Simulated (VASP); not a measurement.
# V (Im-3m) in VASP: single point with PBE

Aim: the single point of V with PBE.

Program: VASP 6.6.1. These are calculated values, not measurements. Logs are shortened: lines on timing, memory, paths and dates and some standing lists are left out, and cuts for length are marked.

### Step 1. The cell of the first run

The structure is cubic, space group Im-3m (No. 229). The conventional cell has a = 2.997 Å, b = 2.997 Å, c = 2.997 Å, α = 90.00°, β = 90.00°, γ = 90.00°. Within 3.4 Å of V (site symmetry m-3m) lie 14 V at 2.60 to 3.00 Å.

### Step 2. Single point, PBE

Input file INCAR:

```
SYSTEM = V
PREC = Accurate ; ENCUT = 500
EDIFF = 1E-6 ; ISMEAR = 0
SIGMA = 0.1 ; LREAL = .FALSE.
LASPH = .TRUE. ; NELM = 120
ALGO = Normal ; ISIF = 2
LWAVE = .FALSE. ; LCHARG = .FALSE.
GGA = PE ; NBANDS = 12
GGA_COMPAT = .FALSE.
```

Input file KPOINTS:

```
Automatic mesh
0
G
  20 20 20
  0 0 0
```

Input file POSCAR:

```
V
1.0
   -1.4986215601      1.4986215601      1.4986215601
    1.4986215601     -1.4986215601      1.4986215601
    1.4986215601      1.4986215601     -1.4986215601
V
1
Direct
    0.0000000000      0.0000000000      0.0000000000
```

Potentials or basis: VASP PAW PBE potentials, release 64 (V_sv).

Command:

```
$ cat potpaw_PBE.64/V_sv/POTCAR > POTCAR
$ mpirun -np 1 vasp_std > vasp.out
```

OUTCAR:

```text
SYSTEM = V
   PREC = Accurate
   ENCUT = 500
   EDIFF = 1E-6
   ISMEAR = 0
   LREAL = .FALSE.
   LASPH = .TRUE.
   NELM = 120
   ISIF = 2
   GGA = PE

 ion  position               nearest neighbor table
   1  0.000  0.000  0.000-

  LATTYP: Found a body centered cubic cell.
 ALAT       =     2.9972431202

  Lattice vectors:

 A1 = (  -1.4986215601,   1.4986215601,   1.4986215601)
 A2 = (   1.4986215601,  -1.4986215601,   1.4986215601)
 A3 = (   1.4986215601,   1.4986215601,  -1.4986215601)

Analysis of symmetry for initial positions (statically):
=====================================================================
 Subroutine PRICEL returns:
 Original cell was already a primitive cell.

 Routine SETGRP: Setting up the symmetry group for a
 body centered cubic supercell.

 Subroutine GETGRP returns: Found 48 space group operations
 (whereof 48 operations were pure point group operations)
 out of a pool of 48 trial point group operations.

The static configuration has the point symmetry O_h .

Analysis of symmetry for dynamics (positions and initial velocities):
=====================================================================
 Subroutine PRICEL returns:
 Original cell was already a primitive cell.

 Routine SETGRP: Setting up the symmetry group for a
 body centered cubic supercell.

 Subroutine GETGRP returns: Found 48 space group operations
 (whereof 48 operations were pure point group operations)
 out of a pool of 48 trial point group operations.

The dynamic configuration has the point symmetry O_h .

 Subroutine INISYM returns: Found 48 space group operations
 (whereof 48 operations are pure point group operations),
 and found     1 'primitive' translations

----------------------------------------------------------------------------------------

                                     Primitive cell

  volume of cell :      13.4628

  direct lattice vectors                    reciprocal lattice vectors
    -1.498621560  1.498621560  1.498621560     0.000000000  0.333639935  0.333639935
     1.498621560 -1.498621560  1.498621560     0.333639935  0.000000000  0.333639935
     1.498621560  1.498621560 -1.498621560     0.333639935  0.333639935  0.000000000

  length of vectors
     2.595688683  2.595688683  2.595688683     0.471838121  0.471838121  0.471838121

  position of ions in fractional coordinates (direct lattice)
     0.000000000  0.000000000  0.000000000

  ion indices of the primitive-cell ions
   primitive index   ion index
                 1           1

----------------------------------------------------------------------------------------

 KPOINTS: Automatic mesh

Automatic generation of k-mesh.
 Grid dimensions read from file:
 generate k-points for:   20   20   20

 Generating k-lattice:

  Cartesian coordinates                     Fractional coordinates (reciprocal lattice)
     0.000000000  0.016681997  0.016681997     0.050000000  0.000000000  0.000000000
     0.016681997  0.000000000  0.016681997     0.000000000  0.050000000  0.000000000
     0.016681997  0.016681997  0.000000000     0.000000000  0.000000000  0.050000000

  Length of vectors
     0.023591906  0.023591906  0.023591906

  Shift w.r.t. Gamma in fractional coordinates (k-lattice)
     0.000000000  0.000000000  0.000000000

 Subroutine IBZKPT returns following result:
 ===========================================

 Found    256 irreducible k-points:

 Following reciprocal coordinates:
            Coordinates               Weight
  0.000000  0.000000  0.000000      1.000000
  0.050000  0.000000  0.000000     12.000000
  0.100000  0.000000  0.000000     12.000000
  0.150000  0.000000  0.000000     12.000000
  0.200000  0.000000  0.000000     12.000000
  0.250000  0.000000  0.000000     12.000000
[... 16 lines left out ...]
  0.200000  0.100000 -0.000000     48.000000
  0.250000  0.100000 -0.000000     48.000000
 [... further k-points ...]
   k-points           NKPTS =    256   k-points in BZ     NKDIM =    256   number of bands    NBANDS=     12
   number of dos      NEDOS =    301   number of ions     NIONS =      1
   total plane-waves  NPLWV =   8000
   dimension x,y,z NGX =    20 NGY =   20 NGZ =   20
   dimension x,y,z NGXF=    40 NGYF=   40 NGZF=   40
   ions per type =               1
   NGX,Y,Z   is equivalent  to a cutoff of  12.81, 12.81, 12.81 a.u.
   NGXF,Y,Z  is equivalent  to a cutoff of  25.62, 25.62, 25.62 a.u.
 SYSTEM =  V
   PREC   = accura    normal or accurate (medium, high low for compatibility)
   ISTART =      0    job   : 0-new  1-cont  2-samecut
   ICHARG =      2    charge: 1-file 2-atom 10-const
   ISPIN  =      1    spin polarized calculation?
   LNONCOLLINEAR =      F non collinear calculations
   LSORBIT =      F    spin-orbit coupling
   LASPH  =      T    aspherical Exc in radial PAW
   ENCUT  =  500.0 eV  36.75 Ry    6.06 a.u.   4.73  4.73  4.73*2*pi/ulx,y,z
   NELM   =    120;   NELMIN=  2; NELMDL= -5     # of ELM steps
   EDIFF  = 0.1E-05   stopping-criterion for ELM
   LREAL  =      F    real-space projection
[... 7 lines left out ...]
   TEBEG  =    0.0;   TEEND  =   0.0 temperature during run
   PSTRESS=    0.0 pullay stress
   NELECT =      13.0000    total number of electrons
   NUPDOWN=      -1.0000    fix difference up-down
   EMIN   =  10.00;   EMAX   =-10.00  energy-range for DOS
   EFERMI =   0.00;   METHOD = LEGACY
   ISMEAR =     0;   SIGMA  =   0.10  broadening in eV -4-tet -1-fermi 0-gaus
   EFERMI_NEDOS =   21; number of points for ismear=-14 and -15
   IALGO  =     38    algorithm
   IMIX   =      4    mixing-type and parameters
     AMIX     =   0.40;   BMIX     =  1.00
     AMIX_MAG =   1.60;   BMIX_MAG =  1.00
  volume/ion in A,a.u.               =      13.46        90.85
  Fermi-wavevector in a.u.,A,eV,Ry     =   1.618120  3.057803 35.624288  2.618311
  Thomas-Fermi vector in A             =   2.712434
   LORBIT       =      0    0 simple, 1 ext, 2 COOP (PROOUT), +10 PAW based schemes
   GGA     = PE    functional components
   LHFCALC =     F    Hartree Fock is set to
   AEXX    =    0.0000 exact exchange contribution
   IVDW    =     0    specifies the selected vdW correction
   LEPSILON=     F    determine dielectric tensor
   LRPA    =     F    only Hartree local field effects (RPA)
 non-spin polarized calculation
 Gauss-broadening in eV      SIGMA  =   0.10
  energy-cutoff  :      500.00
  volume of cell :       13.46
 maximum number of plane-waves:       370
   NGX =  9   NGY =  9   NGZ =  9

 number of electron      12.9999990 magnetization

 Free energy of the ion-electron system (eV)
  ---------------------------------------------------
  ext. energy  EPLUGINS =         0.00000000
  ---------------------------------------------------
  free energy    TOTEN  =        -8.99664373 eV

  energy without entropy =       -8.98787046  energy(sigma->0) =       -8.99225710

 E-fermi :   9.7096     XC(G=0): -12.9078

 val. band max:        9.7083364650   @ k =  -0.3000   0.3000   0.1500
 cond. band min:       9.7122074225   @ k =   0.1000   0.0500   0.0500
 fundamental gap:      0.0038709575
 Fermi energy:         9.7096406528

 k-point     1 :       0.0000    0.0000    0.0000
  band No.  band energies     occupation
      1     -54.0091      2.00000
      2     -27.3090      2.00000
      3     -27.3090      2.00000
      4     -27.3090      2.00000
      5       3.1258      2.00000
      6      10.1230      0.00000
      7      10.1230      0.00000
      8      10.1230      0.00000
      9      12.1335      0.00000
     10      12.1335      0.00000
     11      30.2049      0.00000
     12      30.2049      0.00000

 k-point     2 :       0.0500    0.0000    0.0000
  band No.  band energies     occupation
      1     -54.0044      2.00000
      2     -27.3322      2.00000
      3     -27.3161      2.00000
      4     -27.3093      2.00000
      5       3.2272      2.00000
      6      10.0796      0.00000
      7      10.1144      0.00000
      8      10.1952      0.00000
      9      12.0824      0.00000
     10      12.1362      0.00000
     11      30.0250      0.00000
     12      30.1951      0.00000

 k-point     3 :       0.1000    0.0000    0.0000
  band No.  band energies     occupation
      1     -53.9906      2.00000
      2     -27.3988      2.00000
      3     -27.3366      2.00000
      4     -27.3098      2.00000
      5       3.5249      2.00000
      6       9.9557      0.00050
      7      10.0770      0.00000
      8      10.4080      0.00000
      9      11.9577      0.00000
     10      12.1456      0.00000
     11      29.4830      0.00000
     12      30.0913      0.00000
[... 286 lines left out ...]
 k-point    23 :       0.2000    0.1000   -0.0000
  band No.  band energies     occupation
      1     -53.9015      2.00000
      2     -27.7951      2.00000
      3     -27.4542      2.00000
      4     -27.3414      2.00000
      5       5.5222      2.00000
      6       9.2882      2.00000
      7       9.4796      1.99886
      8      11.6614      0.00000
      9      12.0374      0.00000
     10      12.3783      0.00000
     11      25.9003      0.00000
     12      27.5726      0.00000

 k-point    24 :       0.2500    0.1000   -0.0000
  band No.  band energies     occupation
      1     -53.8723      2.00000
      2     -27.9161      2.00000
      3     -27.5042      2.00000
      4     -27.3438      2.00000
      5       6.1356      2.00000
      6       9.0604      2.00000
      7       9.4358      1.99989
      8      11.7575      0.00000
      9      12.4198      0.00000
     10      12.6806      0.00000
     11      24.3230      0.00000
     12      26.8102      0.00000

 [... further k-points ...]

------------------------ aborting loop because EDIFF is reached ----------------------------------------

  FORCE on cell =-STRESS in cart. coord.  units (eV):
  Direction    XX          YY          ZZ          XY          YZ          ZX
  --------------------------------------------------------------------------------------
  -------------------------------------------------------------------------------------
  Total        0.0061843      0.0061843      0.0061843      0.0000000      0.0000000      0.0000000
  in kB        0.7359772      0.7359772      0.7359772      0.0000000      0.0000000      0.0000000
  external PRESSURE =       0.7359772 kB  Pullay stress =       0.0000000 kB

 VOLUME and BASIS-vectors are now :
 -----------------------------------------------------------------------------
  energy-cutoff  :      500.00
  volume of cell :       13.46
      direct lattice vectors                 reciprocal lattice vectors
    -1.498621560  1.498621560  1.498621560     0.000000000  0.333639935  0.333639935
     1.498621560 -1.498621560  1.498621560     0.333639935  0.000000000  0.333639935
     1.498621560  1.498621560 -1.498621560     0.333639935  0.333639935  0.000000000

 POSITION                                       TOTAL-FORCE (eV/Angst)
 -----------------------------------------------------------------------------------
      0.00000      0.00000      0.00000         0.000000     -0.000000      0.000000
 -----------------------------------------------------------------------------------
    total drift:                                0.000000     -0.000000      0.000000

  FREE ENERGIE OF THE ION-ELECTRON SYSTEM (eV)
  ---------------------------------------------------
  free  energy   TOTEN  =        -8.9966437325 eV

  energy  without entropy=       -8.9878704643  energy(sigma->0) =       -8.99225710
```

Run time: 60 s. Hardware: 1 thread of Intel Xeon 8481C, shared host; peak memory 0.15 GiB.

What came out:

```yaml
Free_energy: -8.9966 eV
Pressure: 0.1 GPa
Band_gap_on_the_k_mesh: zero (an odd number of electrons rules out a gap without spin polarisation)
```
